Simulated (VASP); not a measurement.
# Al2Cu in VASP: notebook, part 2 of 2

VASP 6.6.1. The steps go on from the part before.

## Step 3: Single point, PBEsol

The input, INCAR:

```
PREC = Accurate
ENCUT = 520
EDIFF = 1E-7
ISMEAR = 0
SIGMA = 0.15
LREAL = F
LASPH = T
NELM = 60
ALGO = Fast
ISIF = 2
LWAVE = F
LCHARG = F
GGA = PS
NBANDS = 46
```

The input, KPOINTS:

```
regular mesh
0
Gamma
  12 12 4
```

The input, POSCAR:

```
Al2Cu
1.0
   -2.0246315446     -2.0246315446     -2.8630136682
   -2.0246315446     -2.0246315446      2.8630136682
   -8.0985261782      8.0985261782      0.0000000000
Al Cu
8 4
Direct
    0.0000000000      0.5000000000      0.3750000000
    0.5000000000      0.0000000000      0.1250000000
    0.0000000000      0.5000000000      0.8750000000
    0.5000000000      0.0000000000      0.6250000000
    0.0000000000      0.5000000000      0.1250000000
    0.5000000000      0.0000000000      0.8750000000
    0.0000000000      0.5000000000      0.6250000000
    0.5000000000      0.0000000000      0.3750000000
    0.0000000000      0.0000000000      0.2500000000
    0.5000000000      0.5000000000      0.0000000000
    0.0000000000      0.0000000000      0.7500000000
    0.5000000000      0.5000000000      0.5000000000
```

Potentials or basis: VASP PAW PBE potentials, release 64 (Al, Cu).

Launch:

```
> cat potpaw_PBE.64/Al/POTCAR potpaw_PBE.64/Cu/POTCAR > POTCAR
> mpirun -np 1 vasp_std > vasp.out
```

OUTCAR:

```text
PREC = Accurate
   ENCUT = 520
   EDIFF = 1E-7
   ISMEAR = 0
   LREAL = F
   LASPH = T
   NELM = 60
   ISIF = 2
   GGA = PS

 ion  position               nearest neighbor table
   1  0.000  0.500  0.375-   9 2.48  12 2.48   9 2.48  12 2.48   8 2.86   8 2.86   5 2.86   7 2.86
                             8 2.86   8 2.86
   2  0.500  0.000  0.125-   9 2.48  10 2.48  10 2.48   9 2.48   5 2.86   5 2.86   6 2.86   8 2.86
                             5 2.86   5 2.86
   3  0.000  0.500  0.875-  10 2.48  11 2.48  11 2.48  10 2.48   6 2.86   6 2.86   5 2.86   7 2.86
                             6 2.86   6 2.86
   4  0.500  0.000  0.625-  11 2.48  12 2.48  12 2.48  11 2.48   7 2.86   7 2.86   6 2.86   8 2.86
                             7 2.86   7 2.86
   5  0.000  0.500  0.125-   9 2.48  10 2.48   9 2.48  10 2.48   2 2.86   2 2.86   1 2.86   3 2.86
                             2 2.86   2 2.86
   6  0.500  0.000  0.875-  10 2.48  11 2.48  10 2.48  11 2.48   3 2.86   3 2.86   2 2.86   4 2.86
                             3 2.86   3 2.86
   7  0.000  0.500  0.625-  11 2.48  12 2.48  11 2.48  12 2.48   4 2.86   4 2.86   1 2.86   3 2.86
                             4 2.86   4 2.86
[... 1405 lines left out ...]
------------------------ aborting loop because EDIFF is reached ----------------------------------------

  FORCE on cell =-STRESS in cart. coord.  units (eV):
  Direction    XX          YY          ZZ          XY          YZ          ZX
  --------------------------------------------------------------------------------------
  -------------------------------------------------------------------------------------
  Total        0.3320091      0.3320091      0.3008429     -0.0415373      0.0000000      0.0000000
  in kB        2.8328605      2.8328605      2.5669351     -0.3544162      0.0000000      0.0000000
  external PRESSURE =       2.7442187 kB  Pullay stress =       0.0000000 kB

 VOLUME and BASIS-vectors are now :
 -----------------------------------------------------------------------------
  energy-cutoff  :      520.00
  volume of cell :      187.77
      direct lattice vectors                 reciprocal lattice vectors
    -2.024631545 -2.024631545 -2.863013668    -0.123479258 -0.123479258 -0.174641150
    -2.024631545 -2.024631545  2.863013668    -0.123479258 -0.123479258  0.174641150
    -8.098526178  8.098526178  0.000000000    -0.061739629  0.061739629  0.000000000

 POSITION                                       TOTAL-FORCE (eV/Angst)
 -----------------------------------------------------------------------------------
     -4.04926      2.02463      1.43151        -0.000000      0.000000     -0.000000
     -2.02463     -0.00000     -1.43151        -0.000000      0.000000     -0.000000
     -8.09853      6.07389      1.43151        -0.000000      0.000000      0.000000
     -6.07389      4.04926     -1.43151         0.000000     -0.000000      0.000000
     -2.02463     -0.00000      1.43151         0.000000     -0.000000     -0.000000
     -8.09853      6.07389     -1.43151         0.000000     -0.000000      0.000000
     -6.07389      4.04926      1.43151        -0.000000      0.000000      0.000000
     -4.04926      2.02463     -1.43151        -0.000000      0.000000     -0.000000
     -2.02463      2.02463      0.00000         0.000000     -0.000000      0.000000
     -2.02463     -2.02463      0.00000         0.000000     -0.000000      0.000000
     -6.07389      6.07389      0.00000         0.000000     -0.000000      0.000000
     -6.07389      2.02463      0.00000         0.000000     -0.000000      0.000000
 -----------------------------------------------------------------------------------
    total drift:                               -0.000000     -0.000000      0.000000

  FREE ENERGIE OF THE ION-ELECTRON SYSTEM (eV)
  ---------------------------------------------------
  free  energy   TOTEN  =       -52.0787676556 eV

  energy  without entropy=      -52.0441962641  energy(sigma->0) =      -52.06148196
```

OSZICAR:

```text
N       E                     dE             d eps       ncg     rms          rms(c)
DAV:   1     0.462735818033E+03    0.46274E+03   -0.26561E+04 11868   0.163E+03
DAV:   2    -0.171882866589E+02   -0.47992E+03   -0.46123E+03 11880   0.351E+02
DAV:   3    -0.607082483821E+02   -0.43520E+02   -0.40336E+02 14492   0.135E+02
[... 17 lines left out ...]
RMM:  21    -0.520787703851E+02    0.15877E-04   -0.39544E-05 14917   0.479E-02    0.301E-02
RMM:  22    -0.520787671527E+02    0.32324E-05   -0.14197E-05 14613   0.291E-02    0.771E-03
RMM:  23    -0.520787675103E+02   -0.35758E-06   -0.61633E-06 14460   0.115E-02    0.141E-03
RMM:  24    -0.520787677043E+02   -0.19400E-06   -0.12436E-06 11636   0.547E-03    0.115E-03
RMM:  25    -0.520787676556E+02    0.48668E-07   -0.14174E-07  7877   0.335E-03
   1 F= -.52078768E+02 E0= -.52061482E+02  d E =-.345714E-01
```

stdout:

```text
POSCAR found type information on POSCAR AlCu
 POSCAR found :  2 types and      12 ions
 scaLAPACK will be used
 -----------------------------------------------------------------------------
|                                                                             |
|                                                                             |
|     You enforced a specific xc type in the INCAR file but a different       |
|     I HOPE YOU KNOW WHAT YOU ARE DOING!                                     |
|                                                                             |
 -----------------------------------------------------------------------------

 LDA part: xc-table for (Slater+PW92), standard interpolation
 POSCAR, INCAR and KPOINTS ok, starting setup
 FFT: planning ... GRIDC
 FFT: planning ... GRID_SOFT
 FFT: planning ... GRID
 WAVECAR not read
 entering main loop
```

Wall time 67 min (1 thread of Intel Xeon 8259CL, shared host); peak memory 0.85 GiB.

Results:

| Item | Value |
| --- | --- |
| Free energy | -52.0788 eV |
| Pressure | 0.3 GPa |
| Band gap on the k mesh | zero (bands 34 and 35 overlap by 3.56 eV) |

Caveat: the PAW data sets were made with another functional, which shifts forces and pressure a little.
